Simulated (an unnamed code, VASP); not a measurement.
Two plane-wave programs on InAs

The input INCAR:

```
SYSTEM = InAs
PREC = Accurate ; ENCUT = 400
EDIFF = 1E-6 ; ISMEAR = 0
SIGMA = 0.05 ; LREAL = .FALSE.
LASPH = .TRUE. ; NELM = 120
ALGO = Normal ; ISIF = 2
LWAVE = .FALSE. ; LCHARG = .FALSE.
LDIPOL = .TRUE. ; IDIPOL = 3
DIPOL = 0.5 0.5 0.390 ; GGA = PE
IVDW = 12 ; NBANDS = 26
GGA_COMPAT = .FALSE. ; NELMDL = -8
```

Contents of KPOINTS:

```
regular mesh
0
G
  6 6 1
  0 0 0
```

POSCAR

```
InAs
1.0
    4.3353547912      0.0000000000      0.0000000000
   -2.1676773956      3.7545273836      0.0000000000
    0.0000000000      0.0000000000     18.8390652132
In As
2 2
Direct
    0.3333333333      0.6666666667      0.2744049425
    0.0000000000      1.0000000000      0.5403168946
    0.6666666667      0.3333333333      0.2388653550
    0.3333333333      0.6666666667      0.5047773071
```

Input for the unnamed code:

```yaml
crystal:
  lattice:
    - [4.3353547912, 0.0, 0.0]
    - [-2.1676773956, 3.7545273836, 0.0]
    - [0.0, 0.0, 18.8390652132]
  atoms:
    - { symbol: In, position: [0.3333333333, 0.6666666667, 0.2744049425] }
    - { symbol: As, position: [0.6666666667, 0.3333333333, 0.238865355] }
    - { symbol: In, position: [0.0, 1.0, 0.5403168946] }
    - { symbol: As, position: [0.3333333333, 0.6666666667, 0.5047773071] }
basis:
  ecutwfc: 420
kpoints:
  mp_grid: { grid: [6, 6, 1] }
hamiltonian:
  xc: pbe
  pseudopotentials: { kind: paw, paw: { folder: soft_1 } }
  dispersion: d3bj
scf:
  occupations: { method: gaussian, width: 0.05 }
output:
  forces: true
  eigenvalues: true
efield:
  axis: 3
  dipole_correction: true
  ramp_width: 0.04
```

Alike in both runs: task single point; functional PBE; dispersion D3(BJ); k mesh 6 × 6 × 1; occupations gaussian, width 0.05 eV; no spin polarisation.

```csv
,VASP,unnamed code
version,VASP 6.6.1,unnamed code
potentials or method,"VASP PAW PBE potentials, release 64 (In_d, As), cutoff 400 eV","scalar-relativistic, plane waves, PAW"
valence electrons in the cell,36,56
```

```tsv
	VASP	unnamed code	unnamed code less VASP
gap on the k mesh at the Fermi level (eV)	0.06	0.07	0.000
least direct gap on the mesh (eV)	0.06	0.07	0.000
rms of the force components (eV/Å)	0.064	0.064	-0.0009
```

VASP's potentials hold 36 valence electrons a cell and the unnamed code's 56, so a difference there can come from the potentials and not from the codes.

How long it took:

- unnamed code: 6.3 s of wall time on 1 thread of an Arm Neoverse V2, started by `dft run input.yaml --threads 1 --pin off --max-ram 3072MiB --backend cpu --events-out ev --progress --plain --runs-dir out`.

Each run was timed once on a host shared with other jobs, which can slow it. A time includes anything else that the run computed. The unnamed code was a development build. These times show the scale of the cost.
